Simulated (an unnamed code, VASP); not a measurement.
## CdAg in VASP and in the unnamed code

```xyz
2
Lattice="3.2634 0.0000 0.0000 0.0000 3.2634 0.0000 0.0000 0.0000 3.3300" Properties=species:S:1:pos:R:3 pbc="T T T"
Cd    1.6317    1.6317    1.6650
Ag    0.0000    0.0000    0.0000
```

Change from the starting cell: equal xx and yy strain of -2 %.

Alike in both runs: task single point; functional PBEsol; k mesh 12 × 12 × 12; occupations fermi-dirac, width 0.05 eV; no spin polarisation.

```csv
,VASP,unnamed code
version,VASP 6.6.1,unnamed code
potentials or method,"VASP PAW PBE potentials, release 64 (Cd, Ag), cutoff 520 eV","all-electron LAPW, scalar-relativistic"
```

The unnamed code gave:

```
pressure (GPa)                                                : 2.3
traceless stress, the component that is largest in VASP (GPa) : -0.24
```

Question: Estimate VASP's values.

Answer: Pressure (GPa): 2.7; traceless stress, the component that is largest in VASP (GPa): -0.24.

VASP's potentials were made for PBE, not for PBEsol. The unnamed code ran all-electron here, and VASP with PAW potentials.

How long it took:

|  | VASP | unnamed code |
| --- | --- | --- |
| wall time | not given | 41 s |
| run on | 1 core | 1 thread |
| processor | Intel Xeon 6975P-C (Granite Rapids) | Intel Xeon 6975P-C (Granite Rapids) |
| launch command | `mpirun -np 1 vasp_std > vasp.out` | `dft run input.yaml --threads 1 --pin off --max-ram 3072MiB --backend cpu --events-out ev --progress --plain --runs-dir out` |

Each run was timed once on a host shared with other jobs, which can slow it. A time includes anything else that the run computed. The unnamed code was a development build. These times show the scale of the cost.
